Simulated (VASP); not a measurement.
# Zn3SbN3 (Pm-3m) in VASP: relaxation of cell and atoms with r2SCAN+rVV10

Aim: the relaxation of cell and atoms of Zn3SbN3 with r2SCAN+rVV10.

All numbers are computed with VASP 6.6.1; they aren't measurements. Logs are shortened: lines on timing, memory, paths and dates and some standing lists are left out, and cuts for length are marked.

## 1. The cell of the first run

Symmetry: Pm-3m, No. 221, cubic system. The conventional cell has a = 4.765 Å, b = 4.765 Å, c = 4.765 Å, α = 90.00°, β = 90.00°, γ = 90.00°. Within 3.1 Å of Zn (site symmetry 4/mmm) lie 2 Sb at 2.38 Å and 4 N at 2.38 Å. Within 3.1 Å of Sb (site symmetry m-3m) lie 6 Zn at 2.38 Å. N (site symmetry 4/mmm) has 4 Zn at 2.38 Å within 3.1 Å.

## 2. Relaxation of cell and atoms, r2SCAN+rVV10

The input, POSCAR:

```
Zn3SbN3
1.0
    4.7650419593      0.0000000000      0.0000000000
    0.0000000000      4.7650419593      0.0000000000
    0.0000000000      0.0000000000      4.7650419593
Zn Sb N
3 1 3
Direct
    0.0000000000      0.5000000000      0.0000000000
    0.0000000000      0.0000000000      0.5000000000
    0.5000000000      0.0000000000      0.0000000000
    0.0000000000      0.0000000000      0.0000000000
    0.5000000000      0.5000000000      0.0000000000
    0.0000000000      0.5000000000      0.5000000000
    0.5000000000      0.0000000000      0.5000000000
```

The input, INCAR.step1:

```
PREC = Accurate
ENCUT = 660
ISMEAR = -1
SIGMA = 0.03
LREAL = F
LASPH = T
NELM = 120
GGA = PE
ALGO = Normal
EDIFF = 1E-5
LWAVE = T
LCHARG = F
GGA_COMPAT = F
IBRION = 2
ISIF = 3
EDIFFG = -0.005
NELMIN = 4
NSW = 100
```

The input, INCAR.step2:

```
PREC = Accurate
ENCUT = 660
EDIFF = 1E-7
ISMEAR = -1
SIGMA = 0.03
LREAL = F
LASPH = T
NELM = 120
ALGO = Normal
ISIF = 3
LWAVE = F
LCHARG = F
METAGGA = R2SCAN
LMIXTAU = T
LUSE_VDW = T
IVDW_NL = 2
BPARAM = 11.95
CPARAM = 0.0093
IBRION = 2
NSW = 100
EDIFFG = -0.01
ISTART = 1
GGA_COMPAT = F
NELMIN = 4
```

The input, KPOINTS:

```
regular mesh
0
Gamma
  6 6 6
```

Potentials or basis: VASP PAW PBE potentials, release 64 (Zn, Sb, N).

The run is started by

```console
> cat potpaw_PBE.64/Zn/POTCAR potpaw_PBE.64/Sb/POTCAR potpaw_PBE.64/N/POTCAR > POTCAR
> cp INCAR.step1 INCAR
> mpirun -np 1 vasp_std > vasp.out
> cp INCAR.step2 INCAR
> mpirun -np 1 vasp_std > vasp.out
```

OUTCAR:

```text
PREC = Accurate
   ENCUT = 660
   EDIFF = 1E-7
   ISMEAR = -1
   LREAL = F
   LASPH = T
   NELM = 120
   ISIF = 3
   METAGGA = R2SCAN
   IVDW_NL = 2
   BPARAM = 11.95
   IBRION = 2
   NSW = 100
   EDIFFG = -0.01
   ISTART = 1
   NELMIN = 4

 ion  position               nearest neighbor table
   1  0.000  0.500  0.000-   4 2.38   5 2.38   6 2.38   6 2.38   4 2.38   5 2.38
   2  0.000  0.000  0.500-   4 2.38   6 2.38   7 2.38   4 2.38   6 2.38   7 2.38
   3  0.500  0.000  0.000-   4 2.38   5 2.38   7 2.38   7 2.38   5 2.38   4 2.38
   4  0.000  0.000  0.000-   1 2.38   2 2.38   3 2.38   2 2.38   1 2.38   3 2.38
   5  0.500  0.500  0.000-   1 2.38   3 2.38   3 2.38   1 2.38
   6  0.000  0.500  0.500-   1 2.38   2 2.38   1 2.38   2 2.38
   7  0.500  0.000  0.500-   2 2.38   3 2.38   3 2.38   2 2.38

  LATTYP: Found a simple cubic cell.
 ALAT       =     4.7650419593

  Lattice vectors:

 A1 = (   4.7650419593,   0.0000000000,   0.0000000000)
 A2 = (   0.0000000000,   4.7650419593,   0.0000000000)
 A3 = (   0.0000000000,   0.0000000000,   4.7650419593)

Analysis of symmetry for initial positions (statically):
=====================================================================
 Subroutine PRICEL returns:
 Original cell was already a primitive cell.

 Routine SETGRP: Setting up the symmetry group for a
 simple cubic supercell.

 Subroutine GETGRP returns: Found 48 space group operations
 (whereof 48 operations were pure point group operations)
 out of a pool of 48 trial point group operations.

The static configuration has the point symmetry O_h .

Analysis of symmetry for dynamics (positions and initial velocities):
=====================================================================
 Subroutine PRICEL returns:
 Original cell was already a primitive cell.

 Routine SETGRP: Setting up the symmetry group for a
 simple cubic supercell.

 Subroutine GETGRP returns: Found 48 space group operations
 (whereof 48 operations were pure point group operations)
 out of a pool of 48 trial point group operations.

The dynamic configuration has the point symmetry O_h .

 Subroutine INISYM returns: Found 48 space group operations
 (whereof 48 operations are pure point group operations),
 and found     1 'primitive' translations

----------------------------------------------------------------------------------------

                                     Primitive cell

  volume of cell :     108.1933

  direct lattice vectors                    reciprocal lattice vectors
     4.765041959  0.000000000  0.000000000     0.209861741  0.000000000  0.000000000
     0.000000000  4.765041959  0.000000000     0.000000000  0.209861741  0.000000000
     0.000000000  0.000000000  4.765041959     0.000000000  0.000000000  0.209861741

  length of vectors
     4.765041959  4.765041959  4.765041959     0.209861741  0.209861741  0.209861741

  position of ions in fractional coordinates (direct lattice)
     0.000000000  0.500000000  0.000000000
     0.000000000  0.000000000  0.500000000
     0.500000000  0.000000000  0.000000000
     0.000000000  0.000000000  0.000000000
     0.500000000  0.500000000  0.000000000
     0.000000000  0.500000000  0.500000000
     0.500000000  0.000000000  0.500000000

  ion indices of the primitive-cell ions
   primitive index   ion index
                 1           1
                 2           2
                 3           3
                 4           4
                 5           5
                 6           6
                 7           7

----------------------------------------------------------------------------------------

 KPOINTS: regular mesh

Automatic generation of k-mesh.
 Grid dimensions read from file:
 generate k-points for:    6    6    6

 Generating k-lattice:

  Cartesian coordinates                     Fractional coordinates (reciprocal lattice)
     0.034976957  0.000000000  0.000000000     0.166666667  0.000000000  0.000000000
     0.000000000  0.034976957  0.000000000     0.000000000  0.166666667  0.000000000
     0.000000000  0.000000000  0.034976957     0.000000000  0.000000000  0.166666667

  Length of vectors
     0.034976957  0.034976957  0.034976957

  Shift w.r.t. Gamma in fractional coordinates (k-lattice)
     0.000000000  0.000000000  0.000000000

 Subroutine IBZKPT returns following result:
 ===========================================

 Found     20 irreducible k-points:

 Following reciprocal coordinates:
            Coordinates               Weight
  0.000000  0.000000  0.000000      1.000000
  0.166667  0.000000  0.000000      6.000000
  0.333333  0.000000  0.000000      6.000000
  0.500000  0.000000  0.000000      3.000000
  0.166667  0.166667  0.000000     12.000000
  0.333333  0.166667  0.000000     24.000000
[... 12 lines left out ...]
  0.500000  0.500000  0.333333      6.000000
  0.500000  0.500000  0.500000      1.000000
   k-points           NKPTS =     20   k-points in BZ     NKDIM =     20   number of bands    NBANDS=     33
   number of dos      NEDOS =    301   number of ions     NIONS =      7
   total plane-waves  NPLWV =  64000
   dimension x,y,z NGX =    40 NGY =   40 NGZ =   40
   dimension x,y,z NGXF=    80 NGYF=   80 NGZF=   80
   ions per type =               3   1   3
   NGX,Y,Z   is equivalent  to a cutoff of  13.96, 13.96, 13.96 a.u.
   NGXF,Y,Z  is equivalent  to a cutoff of  27.91, 27.91, 27.91 a.u.
 SYSTEM =  unknown system
   PREC   = accura    normal or accurate (medium, high low for compatibility)
   ISTART =      1    job   : 0-new  1-cont  2-samecut
   ICHARG =      0    charge: 1-file 2-atom 10-const
   ISPIN  =      1    spin polarized calculation?
   LNONCOLLINEAR =      F non collinear calculations
   LSORBIT =      F    spin-orbit coupling
   LASPH  =      T    aspherical Exc in radial PAW
   ENCUT  =  660.0 eV  48.51 Ry    6.96 a.u.   9.98  9.98  9.98*2*pi/ulx,y,z
   NELM   =    120;   NELMIN=  4; NELMDL=  0     # of ELM steps
   EDIFF  = 0.1E-06   stopping-criterion for ELM
   LREAL  =      F    real-space projection
   EDIFFG = -.1E-01   stopping-criterion for IOM
   NSW    =    100    number of steps for IOM
   IBRION =      2    ionic relax: 0-MD 1-quasi-New 2-CG
   NFREE  =      1    steps in history (QN), initial steepest desc. (CG)
   ISIF   =      3    stress and relaxation
   ISYM   =      2    0-nonsym 1-usesym 2-fastsym
   POTIM  = 0.5000    time-step for ionic-motion
   TEBEG  =    0.0;   TEEND  =   0.0 temperature during run
   PSTRESS=    0.0 pullay stress
   NELECT =      56.0000    total number of electrons
   NUPDOWN=      -1.0000    fix difference up-down
   EMIN   =  10.00;   EMAX   =-10.00  energy-range for DOS
   EFERMI =   0.00;   METHOD = LEGACY
   ISMEAR =    -1;   SIGMA  =   0.03  broadening in eV -4-tet -1-fermi 0-gaus
   EFERMI_NEDOS =   21; number of points for ismear=-14 and -15
   IALGO  =     38    algorithm
   IMIX   =      4    mixing-type and parameters
     AMIX     =   0.40;   BMIX     =  1.00
     AMIX_MAG =   1.60;   BMIX_MAG =  1.00
  volume/ion in A,a.u.               =      15.46       104.30
  Fermi-wavevector in a.u.,A,eV,Ry     =   1.314430  2.483912 23.507140  1.727726
  Thomas-Fermi vector in A             =   2.444683
   LORBIT       =      0    0 simple, 1 ext, 2 COOP (PROOUT), +10 PAW based schemes
   METAGGA = R2SCAN    functional components
   LHFCALC =     F    Hartree Fock is set to
   AEXX    =    0.0000 exact exchange contribution
   IVDW_NL    =     2    kernel type
   BPARAM     =11.9500
   IVDW    =     0    specifies the selected vdW correction
   LEPSILON=     F    determine dielectric tensor
   LRPA    =     F    only Hartree local field effects (RPA)
 conjugate gradient relaxation of ions
 non-spin polarized calculation
  energy-cutoff  :      660.00
  volume of cell :      108.19
 maximum number of plane-waves:      4224
 NGX is ok and might be reduce to    40
   NGX = 19   NGY = 19   NGZ = 19

--------------------------------------- Ionic step        1  -------------------------------------------

 number of electron      55.9999973 magnetization

 Free energy of the ion-electron system (eV)
  ---------------------------------------------------
  ext. energy  EPLUGINS =         0.00000000
  ---------------------------------------------------
  free energy    TOTEN  =       -64.52222563 eV

  energy without entropy =      -64.50296858  energy(sigma->0) =      -64.51259711

------------------------ aborting loop because EDIFF is reached ----------------------------------------

  FORCE on cell =-STRESS in cart. coord.  units (eV):
  Direction    XX          YY          ZZ          XY          YZ          ZX
  --------------------------------------------------------------------------------------
  -------------------------------------------------------------------------------------
  Total        0.7514621      0.7514621      0.7514621      0.0000000      0.0000000     -0.0000000
  in kB       11.1280086     11.1280086     11.1280086      0.0000000      0.0000000     -0.0000000
  external PRESSURE =      11.1280086 kB  Pullay stress =       0.0000000 kB

 VOLUME and BASIS-vectors are now :
 -----------------------------------------------------------------------------
  energy-cutoff  :      660.00
  volume of cell :      108.19
      direct lattice vectors                 reciprocal lattice vectors
     4.765041959  0.000000000  0.000000000     0.209861741  0.000000000  0.000000000
     0.000000000  4.765041959  0.000000000     0.000000000  0.209861741  0.000000000
     0.000000000  0.000000000  4.765041959     0.000000000  0.000000000  0.209861741
[... 83 lines left out ...]
 POSITION                                       TOTAL-FORCE (eV/Angst)
 -----------------------------------------------------------------------------------
      0.00000      2.39117      0.00000        -0.000000     -0.000000      0.000000
     -0.00000      0.00000      2.39117        -0.000000     -0.000000      0.000000
      2.39117      0.00000     -0.00000        -0.000000     -0.000000      0.000000
      0.00000      0.00000      0.00000        -0.000000     -0.000000      0.000000
      2.39117      2.39117     -0.00000        -0.000000     -0.000000      0.000000
      0.00000      2.39117      2.39117         0.000000     -0.000000     -0.000000
      2.39117      0.00000      2.39117        -0.000000      0.000000      0.000000
 -----------------------------------------------------------------------------------
    total drift:                               -0.000000      0.000000     -0.000000

  FREE ENERGIE OF THE ION-ELECTRON SYSTEM (eV)
  ---------------------------------------------------
  free  energy   TOTEN  =       -64.5260867807 eV

  energy  without entropy=      -64.5064672406  energy(sigma->0) =      -64.51627701

--------------------------------------- Ionic step        4  -------------------------------------------

 number of electron      55.9999961 magnetization

 Free energy of the ion-electron system (eV)
  ---------------------------------------------------
  ext. energy  EPLUGINS =         0.00000000
  ---------------------------------------------------
  free energy    TOTEN  =       -64.52606159 eV

  energy without entropy =      -64.50640641  energy(sigma->0) =      -64.51623400

 E-fermi :   2.3021     XC(G=0): -11.0640

 val. band max:        2.2840315963   @ k =   0.5000   0.3333   0.1667
 cond. band min:       2.3075716210   @ k =   0.5000   0.5000   0.1667
 fundamental gap:      0.0235400247
 Fermi energy:         2.3021015842

 k-point     1 :       0.0000    0.0000    0.0000
  band No.  band energies     occupation
      1     -12.1112      2.00000
      2     -10.7585      2.00000
      3     -10.7585      2.00000
      4      -9.1540      2.00000
      5      -4.9761      2.00000
      6      -4.9761      2.00000
[... 731 lines left out ...]
 POSITION                                       TOTAL-FORCE (eV/Angst)
 -----------------------------------------------------------------------------------
      0.00000      2.39208      0.00000        -0.000000     -0.000000      0.000000
     -0.00000      0.00000      2.39208        -0.000000     -0.000000      0.000000
      2.39208      0.00000     -0.00000        -0.000000     -0.000000      0.000000
      0.00000      0.00000      0.00000        -0.000000     -0.000000      0.000000
      2.39208      2.39208     -0.00000        -0.000000     -0.000000      0.000000
      0.00000      2.39208      2.39208         0.000000     -0.000000     -0.000000
      2.39208      0.00000      2.39208        -0.000000      0.000000      0.000000
 -----------------------------------------------------------------------------------
    total drift:                                0.000000      0.000000     -0.000000

  FREE ENERGIE OF THE ION-ELECTRON SYSTEM (eV)
  ---------------------------------------------------
  free  energy   TOTEN  =       -64.5260615932 eV

  energy  without entropy=      -64.5064064058  energy(sigma->0) =      -64.51623400

 reached required accuracy - stopping structural energy minimisation
```

Wall time 26 min (1 thread of Intel Xeon 8259CL, shared host); peak memory 0.57 GiB.

What came out:

```
Free energy                           : -64.5261 eV
Relaxed volume                        : 15.64 Å³/atom
Relaxed cell                          : a = 4.784 Å, b = 4.784 Å, c = 4.784 Å, α = 90.00°, β = 90.00°, γ = 90.00°
Space group after relaxing (to 0.1 Å) : Pm-3m (No. 221)
Energy gained by relaxing             : 0.5 meV/atom
Ionic steps                           : 4
Pressure after relaxing               : 0.0 GPa
Band gap on the k mesh                : zero (bands 28 and 29 overlap by 0.92 eV)
```

Step by step:
| step | energy change (eV) | largest force (eV/Å) | pressure (GPa) | volume (Å³) |
| --- | --- | --- | --- | --- |
| 1 | 0.0000 | 0.0000 | 1.11 | 108.19 |
| 2 | -0.0033 | 0.0000 | -0.32 | 109.88 |
| 3 | -0.0039 | 0.0000 | 0.11 | 109.38 |
| 4 | -0.0038 | 0.0000 | -0.02 | 109.50 |

Final structure:
```
Zn Sb N
1.0
     4.78415    0.00000    0.00000
     0.00000    4.78415    0.00000
     0.00000    0.00000    4.78415
Zn Sb N
3 1 3
Direct
  0.00000 0.50000 0.00000
  0.00000 0.00000 0.50000
  0.50000 0.00000 0.00000
  0.00000 0.00000 0.00000
  0.50000 0.50000 0.00000
  0.00000 0.50000 0.50000
  0.50000 0.00000 0.50000
```

Caveat: the PAW data sets were made with another functional, which shifts forces and pressure a little; spin-orbit coupling is left out, which moves the levels of the heavy elements.

The gap in the log of VASP goes by the Fermi energy; the results here count the filled bands.